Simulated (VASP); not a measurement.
Crystal: Sn2GeO3.

```
CELL_PARAMETERS angstrom
4.75320 0.00000 0.00000
0.00000 4.75320 0.00000
0.00000 0.00000 4.58370
ATOMIC_POSITIONS crystal
Sn 0.50000 0.50000 0.50000
Sn 0.00000 0.00000 0.00000
Ge 0.50000 0.50000 0.00000
O 0.00000 0.00000 0.50000
O 0.00000 0.50000 0.50000
O 0.50000 0.00000 0.50000
```

The cell was generated, and may not be a known phase.

```yaml
Program: VASP 6.6.1
Task: relaxation of cell and atoms
Functional: PBE
Potentials_or_basis: VASP PAW PBE potentials, release 64 (Sn_d, Ge_d, O)
Cutoff: 600 eV
k_mesh: 3 × 3 × 3
Occupations: gaussian, width 0.15 eV
Spin: no spin polarisation
```

At the start: pressure 2.0 GPa; volume 17.26 Å³/atom.

Task: How do energy, volume and symmetry change on relaxing?

Result: Over 5 steps the energy falls by 279.9 meV/atom and the volume is 16.18 Å³/atom (-6.3 %); space group P4/mmm (No. 123, to 0.1 Å) before and after.

The path:
| step | energy change (eV) | largest force (eV/Å) | pressure (GPa) | volume (Å³) |
| --- | --- | --- | --- | --- |
| 1 | 0.0000 | 0.0000 | 1.96 | 103.56 |
| 2 | -1.4067 | 0.0000 | -5.96 | 105.68 |
| 3 | -1.4683 | 0.0000 | -6.26 | 105.90 |
| 4 | -1.6718 | 0.0000 | 1.43 | 95.59 |
| 5 | -1.6793 | 0.0000 | -0.12 | 97.07 |

Final structure:
```cif
data_structure
_symmetry_space_group_name_H-M 'P 1'
_symmetry_Int_Tables_number 1
_cell_length_a 4.2851
_cell_length_b 4.2851
_cell_length_c 5.2864
_cell_angle_alpha 90.000
_cell_angle_beta 90.000
_cell_angle_gamma 90.000
_cell_volume 97.07
loop_
_atom_site_label
_atom_site_type_symbol
_atom_site_fract_x
_atom_site_fract_y
_atom_site_fract_z
_atom_site_occupancy
Sn1 Sn 0.50000 0.50000 0.50000 1
Sn2 Sn 0.00000 0.00000 0.00000 1
Ge1 Ge 0.50000 0.50000 0.00000 1
O1 O 0.00000 0.00000 0.50000 1
O2 O 0.00000 0.50000 0.50000 1
O3 O 0.50000 0.00000 0.50000 1
```

Caveat: the k points lie up to 0.49 Å⁻¹ apart in the final cell; a cell axis changed by over 15 % at a fixed basis, so the end point is rough.

The PBE cell relaxation behind this (6 atoms in its input) needed 4.9 min (wall time) on one MPI rank of Intel Xeon 8481C. The command was `mpirun -np 1 vasp_std > vasp.out`. The host was shared, so the time is rough.
